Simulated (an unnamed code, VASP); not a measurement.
# Two plane-wave programs on Ba

```
Ba
1.0
     1.95500   -3.65000    0.00000
     1.95500    3.65000    0.00000
     0.00000    0.00000    5.24400
Ba
1
Cartesian
  0.0000 0.0000 0.0000
```

Change from the starting cell: strain +0.000 along x and y, -0.080 along z, atoms carried along.

Alike in both runs: task single point; functional PBEsol; k mesh 14 × 14 × 8; occupations gaussian, width 0.15 eV; no spin polarisation.

|  | VASP | unnamed code |
| --- | --- | --- |
| version | VASP 6.6.1 | unnamed code |
| potentials or method | VASP PAW PBE potentials, release 64 (Ba_sv) | scalar-relativistic, plane waves, PAW |
| plane-wave cutoff (eV) | 500 | 420 |
| valence electrons in the cell | 10 | 10 |

|  | VASP | unnamed code | unnamed code less VASP |
| --- | --- | --- | --- |
| gap on the k mesh at the Fermi level (eV) | none | none | - |
| pressure (GPa) | -0.1 | -0.2 | -0.05 |
| traceless stress, the component that is largest in VASP (GPa) | -2.64 | -2.59 | +0.048 |

VASP's potentials were made for PBE, not for PBEsol. A gap of «none» marks a metal or a gap that the smearing closes. With one functional, cell and mesh, what is left measures potentials, basis and numerics.

Spin-orbit coupling is off throughout.

Time and hardware:

|  | VASP | unnamed code |
| --- | --- | --- |
| wall time | not given | 13 s |
| run on | 1 core | 1 thread |
| processor | Intel Xeon 8259CL | Arm Neoverse V1 |
| launch command | `mpirun -np 1 vasp_std > vasp.out` | `dft run input.yaml --threads 1 --pin off --max-ram 2560MiB --backend cpu --events-out ev --progress --plain --runs-dir out` |

Each time is that of a single run on a host shared with other jobs, which can slow it. A time includes anything else that the run computed. The unnamed code was a development build. These times show the scale of the cost.
